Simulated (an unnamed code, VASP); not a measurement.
## One calculation of Pt, two programs

```xyz
2
Lattice="0.0000 2.7314 2.7314 2.7314 0.0000 2.7314 2.7314 2.7314 0.0000" Properties=species:S:1:pos:R:3 pbc="T T T"
Pt    0.6829    0.6829    0.6829
Pt    4.7800    4.7800    4.7800
```

Alike in both runs: task relaxation of cell and atoms; functional PBE; k mesh 10 × 10 × 10; occupations fermi-dirac, width 0.05 eV; collinear spin.

|  | VASP | unnamed code |
| --- | --- | --- |
| version | VASP 6.6.1 | unnamed code |
| potentials or method | VASP PAW PBE potentials, release 64 (Pt), cutoff 600 eV | plane waves (420 eV) with PAW, scalar-relativistic |
| valence electrons in the cell | 20 | 36 |

```csv
,VASP,unnamed code,unnamed code less VASP
net moment per atom (μB),0.00,0.00,+0.001
relaxed volume (Å³/atom),23.99,24.07,+0.086
relaxed length of the cell vector where the two differ most in proportion (Å),4.079,4.083,+0.0049
```

VASP's potentials hold 20 valence electrons a cell and the unnamed code's 36, so a difference there can come from the potentials and not from the codes. The unnamed code's warnings: seeded moment not kept.

Neither program's run includes spin-orbit coupling. Noted on VASP's run: the volume moved by over 15 %.
